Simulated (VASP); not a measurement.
Write the native input for VASP 6.6.1 that does the following.

* Task: relaxation of the atoms
* Functional: PBEsol
* Potentials or basis: VASP PAW PBE potentials, release 64 (K_sv, Si, Mg, F)
* Cutoff: 520 eV
* k mesh: 1 × 1 × 1, shifted
* Occupations: fermi-dirac, width 0.05 eV
* Spin: no spin polarisation
* Dipole correction: no
* Further INCAR settings: LREAL = Auto; ALGO = Normal; EDIFF = 1e-07; ISYM = -1; IBRION = 2; EDIFFG = -0.03; NSW = 100

The structure of K8Mg7SiF24 (a cell with a defect) lies in POSCAR:

```
K8Mg7SiF24
1.0
    7.9825440000      0.0000000000      0.0000000000
    0.0000000000      7.9825440000      0.0000000000
    0.0000000000      0.0000000000      7.9825440000
K Si Mg F
8 1 7 24
Direct
    0.0004130000      0.0023740000      0.9967320000
    0.9997390000      0.0007830000      0.5021640000
    0.9963430000      0.4972820000      0.0011630000
    0.0020670000      0.5030240000      0.5044390000
    0.4994990000      0.9962000000      0.9980840000
    0.5035690000      0.0025630000      0.5031390000
    0.5000590000      0.4972800000      0.0027230000
    0.2569630000      0.2464290000      0.2526830000
    0.5002170000      0.4981330000      0.5016880000
    0.2481620000      0.2512100000      0.7500940000
    0.2485320000      0.7519680000      0.2493070000
    0.2477670000      0.7519290000      0.7518190000
    0.7499290000      0.2521530000      0.2456710000
    0.7518480000      0.2453880000      0.7475650000
    0.7498640000      0.7534570000      0.2506670000
    0.7503430000      0.7536130000      0.7509180000
    0.2466090000      0.2519950000      0.0010480000
    0.2494510000      0.2508300000      0.5018190000
    0.2496100000      0.7478570000      0.0000650000
    0.2507940000      0.7507840000      0.5024490000
    0.7475910000      0.2505120000      0.9989010000
    0.7488760000      0.2479370000      0.4988550000
    0.7516730000      0.7501050000      0.9972870000
    0.7483810000      0.7504080000      0.4955610000
    0.0007220000      0.2515760000      0.2526020000
    0.0020160000      0.2547480000      0.7537640000
    0.0044350000      0.7437540000      0.2463820000
    0.9991560000      0.7507030000      0.7523000000
    0.5042710000      0.2503180000      0.2531450000
    0.4973460000      0.2485610000      0.7513940000
    0.5019780000      0.7526200000      0.2486640000
    0.4967430000      0.7519960000      0.7544340000
    0.2536910000      0.0012060000      0.2473870000
    0.2499990000      0.9973550000      0.7501800000
    0.2504400000      0.5008170000      0.2506790000
    0.2460670000      0.4972810000      0.7510510000
    0.7495380000      0.9968300000      0.2531090000
    0.7511870000      0.0001830000      0.7504490000
    0.7545150000      0.4985140000      0.2468140000
    0.7503320000      0.4983750000      0.7519890000
```

The input as run:

INCAR

```
PREC     = Accurate       # precision mode
ENCUT    = 520            # plane-wave cutoff, eV
EDIFF    = 1E-7           # SCF threshold, eV
ISMEAR   = -1             # smearing method
SIGMA    = 0.05           # smearing width, eV
LREAL    = Auto         
LASPH    = T              # aspherical terms in the spheres
NELM     = 120            # most SCF steps
ALGO     = Normal         # electronic algorithm
ISIF     = 2              # what is computed and relaxed
LWAVE    = F              # write WAVECAR
LCHARG   = F              # write CHGCAR
GGA      = PS             # functional
IBRION   = 2              # ionic algorithm
NSW      = 100            # ionic steps
EDIFFG   = -0.03          # ionic threshold
ISYM     = -1           
GGA_COMPAT= F            
NELMIN   = 4
```

KPOINTS

```
explicit points
1
Reciprocal
  0.25000000   0.25000000   0.25000000 1
```

Potentials or basis: VASP PAW PBE potentials, release 64 (K_sv, Si, Mg, F).

The run is started by

```console
$ cat potpaw_PBE.64/K_sv/POTCAR potpaw_PBE.64/Si/POTCAR potpaw_PBE.64/Mg/POTCAR potpaw_PBE.64/F/POTCAR > POTCAR
$ mpirun -np 1 vasp_std > vasp.out
```

Results of the run:

```json
{
  "Energy gained by relaxing": "181.4 meV/atom",
  "Ionic steps": "79",
  "Pressure after relaxing": "3.9 GPa",
  "Largest force after relaxing": "0.028 eV/Å",
  "Band gap on the k mesh": "5.33 eV"
}
```

Caveat: the PAW data sets were made with another functional, which shifts forces and pressure a little.

It took 120 min on 1 thread of Intel(R) Xeon(R) Platinum 8559C (Emerald Rapids), with other jobs on the host, peak memory 0.63 GiB.
